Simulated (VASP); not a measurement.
# In2SbAs (P3m1) in VASP: further runs, part 3 of 3

VASP 6.6.1. The steps go on from the part before.

## 6. Single point, PBE

The input, INCAR:

```
SYSTEM = In2SbAs
PREC = Accurate
ENCUT = 500
EDIFF = 1E-6
ISMEAR = -1
SIGMA = 0.02
LREAL = .False.
LASPH = .True.
NELM = 120
ALGO = Normal
ISIF = 2
LWAVE = .False.
LCHARG = .False.
GGA = PE
NBANDS = 26
GGA_COMPAT = .False.
```

The input, KPOINTS:

```
Automatic mesh
0
Gamma
  6 6 2
  0 0 0
```

The input, POSCAR:

```
In2SbAs
1.0
    4.4701911396      0.0000000000      0.0000000000
   -2.2350955698      3.8712990867      0.0000000000
    0.0000000000      0.0000000000      7.3600104585
As Sb In
1 1 2
Direct
    0.6666666667      0.3333333333      0.0008839945
    0.3333333333      0.6666666667      0.4975098338
    0.6666666667      0.3333333333      0.6403791116
    0.3333333333      0.6666666667      0.1112270602
```

Potentials or basis: VASP PAW PBE potentials, release 64 (As, Sb, In_d).

Launch:

```sh
$ cat potpaw_PBE.64/As/POTCAR potpaw_PBE.64/Sb/POTCAR potpaw_PBE.64/In_d/POTCAR > POTCAR
$ mpirun -np 1 vasp_std > vasp.out
```

OUTCAR:

```text
SYSTEM = In2SbAs
   PREC = Accurate
   ENCUT = 500
   EDIFF = 1E-6
   ISMEAR = -1
   LREAL = .False.
   LASPH = .True.
   NELM = 120
   ISIF = 2
   GGA = PE

 ion  position               nearest neighbor table
   1  0.667  0.333  0.001-   3 2.65   4 2.71   4 2.71   4 2.71
   2  0.333  0.667  0.498-   3 2.79   3 2.79   3 2.79   4 2.84
   3  0.667  0.333  0.640-   1 2.65   2 2.79   2 2.79   2 2.79
   4  0.333  0.667  0.111-   1 2.71   1 2.71   1 2.71   2 2.84

  LATTYP: Found a hexagonal cell.
 ALAT       =     4.4701911396
 C/A-ratio  =     1.6464643745

  Lattice vectors:

 A1 = (   4.4701911396,   0.0000000000,   0.0000000000)
 A2 = (  -2.2350955698,   3.8712990867,   0.0000000000)
 A3 = (   0.0000000000,   0.0000000000,   7.3600104585)

Analysis of symmetry for initial positions (statically):
=====================================================================
 Subroutine PRICEL returns:
 Original cell was already a primitive cell.

 Routine SETGRP: Setting up the symmetry group for a
 hexagonal supercell.
[... 156 lines left out ...]
  free energy    TOTEN  =       -14.51799031 eV

  energy without entropy =      -14.51722010  energy(sigma->0) =      -14.51760521

 E-fermi :   4.7217     XC(G=0):  -8.7293

 val. band max:        4.4106209564   @ k =   0.0000   0.0000   0.5000
 cond. band min:       4.7217338910   @ k =   0.0000   0.0000   0.0000
 fundamental gap:      0.3111129346
 Fermi energy:         4.7217337955

 k-point     1 :       0.0000    0.0000    0.0000
  band No.  band energies     occupation
      1     -10.0897      2.00000
      2     -10.0280      2.00000
      3     -10.0280      2.00000
      4      -9.9575      2.00000
      5      -9.9575      2.00000
      6      -9.8890      2.00000
[... 395 lines left out ...]
     25      10.6245      0.00000
     26      11.2382      0.00000

------------------------ aborting loop because EDIFF is reached ----------------------------------------

  FORCE on cell =-STRESS in cart. coord.  units (eV):
  Direction    XX          YY          ZZ          XY          YZ          ZX
  --------------------------------------------------------------------------------------
  -------------------------------------------------------------------------------------
  Total        1.3485897      1.3485897      1.2761156     -0.0000000      0.0000000     -0.0000000
  in kB       16.9640360     16.9640360     16.0523772     -0.0000000      0.0000000     -0.0000000
  external PRESSURE =      16.6601498 kB  Pullay stress =       0.0000000 kB

 VOLUME and BASIS-vectors are now :
 -----------------------------------------------------------------------------
  energy-cutoff  :      500.00
  volume of cell :      127.37
      direct lattice vectors                 reciprocal lattice vectors
     4.470191140  0.000000000  0.000000000     0.223704081  0.129155611  0.000000000
    -2.235095570  3.871299087  0.000000000     0.000000000  0.258311223  0.000000000
     0.000000000  0.000000000  7.360010458     0.000000000  0.000000000  0.135869372

 POSITION                                       TOTAL-FORCE (eV/Angst)
 -----------------------------------------------------------------------------------
      2.23510      1.29043      0.00651         0.000000      0.000000      0.038163
     -0.00000      2.58087      3.66168         0.000000      0.000000     -0.069847
      2.23510      1.29043      4.71320         0.000000     -0.000000      0.027413
     -0.00000      2.58087      0.81863        -0.000000      0.000000      0.004270
 -----------------------------------------------------------------------------------
    total drift:                                0.000000      0.000000      0.000686

  FREE ENERGIE OF THE ION-ELECTRON SYSTEM (eV)
  ---------------------------------------------------
  free  energy   TOTEN  =       -14.5179903076 eV

  energy  without entropy=      -14.5172201029  energy(sigma->0) =      -14.51760521
```

OSZICAR:

```text
N       E                     dE             d eps       ncg     rms          rms(c)
DAV:   1     0.287180825308E+03    0.28718E+03   -0.15935E+04   728   0.142E+03
DAV:   2     0.124695024591E+02   -0.27471E+03   -0.26714E+03   728   0.349E+02
DAV:   3    -0.138586671784E+02   -0.26328E+02   -0.26067E+02   950   0.126E+02
DAV:   4    -0.148480120131E+02   -0.98934E+00   -0.98601E+00   848   0.265E+01
DAV:   5    -0.148930873467E+02   -0.45075E-01   -0.45070E-01  1158   0.532E+00    0.590E+00
DAV:   6    -0.145451511104E+02    0.34794E+00   -0.58471E-01   998   0.102E+01    0.335E+00
DAV:   7    -0.145166401409E+02    0.28511E-01   -0.30590E-01  1080   0.411E+00    0.874E-01
DAV:   8    -0.145160452087E+02    0.59493E-03   -0.33520E-02   982   0.192E+00    0.366E-01
DAV:   9    -0.145171745807E+02   -0.11294E-02   -0.40575E-03   898   0.442E-01    0.204E-01
DAV:  10    -0.145177823611E+02   -0.60778E-03   -0.77672E-04   926   0.182E-01    0.799E-02
DAV:  11    -0.145179625992E+02   -0.18024E-03   -0.19901E-04   794   0.966E-02    0.195E-02
DAV:  12    -0.145179826455E+02   -0.20046E-04   -0.28328E-05   878   0.434E-02    0.982E-03
DAV:  13    -0.145179898259E+02   -0.71804E-05   -0.14074E-05   650   0.198E-02    0.290E-03
DAV:  14    -0.145179903076E+02   -0.48173E-06   -0.60593E-07   638   0.758E-03
   1 F= -.14517990E+02 E0= -.14517605E+02  d E =-.770205E-03
```

Wall time 50 s (1 thread of Intel Xeon 8481C, shared host); peak memory 0.27 GiB.

Results:

```
Free energy            : -14.5180 eV
Pressure               : 1.7 GPa
Largest force          : 0.070 eV/Å
Band gap on the k mesh : zero (filled and empty bands touch)
```

Forces on the atoms (eV/Å):
```
As   0.000  0.000  0.038
Sb   0.000  0.000 -0.070
In   0.000  0.000  0.027
In   0.000  0.000  0.004
```

Levels at points of the mesh, in eV from the Fermi level:
```tsv
k point	band 16	band 17	band 18	band 19	band 20	band 21
(0.00, 0.00, 0.00)	-0.91	-0.35	0.00	0.00	0.69	3.07
(0.50, 0.00, 0.00)	-2.45	-2.06	-1.08	1.06	1.70	3.21
(0.00, 0.00, 0.50)	-1.14	-0.31	-0.31	0.25	1.47	3.69
(0.50, 0.00, 0.50)	-2.11	-1.84	-1.55	0.82	1.11	2.50
```

Caveat: the k points lie up to 0.43 Å⁻¹ apart; semilocal functionals underestimate gaps, and a narrow one can read as zero; spin-orbit coupling is left out, which moves the levels of the heavy elements.

## 7. Overview

```csv
level,k mesh,cutoff (eV),smearing,gap on the mesh (eV),pressure (GPa),largest force (eV/Å)
PBE,6 × 6 × 2,500,gaussian 0.01 eV,none,1.7,0.07
r2SCAN,6 × 6 × 2,550,fermi-dirac 0.02 eV,none,0.0,0.04
PBE,"6 × 6 × 2, shifted",500,fermi-dirac 0.02 eV,0.71,1.6,0.05
PBEsol,6 × 6 × 2,500,fermi-dirac 0.02 eV,none,-0.7,0.04
PBE,6 × 6 × 2,500,fermi-dirac 0.02 eV,none,1.7,0.07
```

Alike in all rows: task single point; potentials or basis VASP PAW PBE potentials, release 64 (As, Sb, In_d); no spin polarisation; cell as given.

Caveats: some runs use coarse meshes; semilocal functionals underestimate gaps, and a narrow one can read as zero; spin-orbit coupling is left out, which moves the levels of the heavy elements; the PAW data sets were made with another functional, which shifts forces and pressure a little (at least some runs); a shifted mesh leaves out Γ, where band edges can lie (at least some runs).

Absolute energies hang on the potentials; compare differences alone.

The gap in the log of VASP goes by the Fermi energy; the results here count the filled bands.